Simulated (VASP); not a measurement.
Runs of VASP 6.6.1 on Cr. The structure is that of space group I4/mmm (No. 139), or close to it. The cells are those of the table. 

| cell | gap on the mesh (eV) | pressure (GPa) |
| --- | --- | --- |
| a = 2.499 Å, angles 107.5, 107.5, 113.5°, 1 atom | none | -16.8 |
| a = 2.437 Å, angles 111.6, 111.6, 105.3°, 1 atom | none | 1.9 |
| a = 2.542 Å, angles 106.9, 106.9, 114.8°, 1 atom | none | -25.0 |
| a = 2.561 Å, angles 107.5, 107.5, 113.4°, 1 atom | none | (a) |
| a = 2.459 Å, angles 112.3, 112.3, 104.0°, 1 atom | none | -3.8 |
| a = 2.499 Å, angles 111.5, 111.5, 105.4°, 1 atom | none | (b) |

Alike in all rows: task single point; level PBEsol; potentials or basis VASP PAW PBE potentials, release 64 (Cr_pv); no spin polarisation; k mesh 24 × 24 × 24; cutoff (eV) 520; smearing gaussian 0.15 eV.

Task: Estimate the missing entries.

Result: (a) -29.6; (b) -16.9.

Caveats: the PAW data sets were made with another functional, which shifts forces and pressure a little; the run has no spin polarisation.

A gap of «none» marks levels without a gap at the run's occupations.

Run times: 6 timed runs behind this (PBEsol single point) needed 76 s to 2.6 min of wall time each (median 2.4 min), on one MPI rank of Intel Xeon Platinum 8375C (Ice Lake) or Intel Xeon Platinum 8488C (Sapphire Rapids). Launch command: `mpirun -np 1 vasp_std > vasp.out`. The hosts were shared with other jobs.
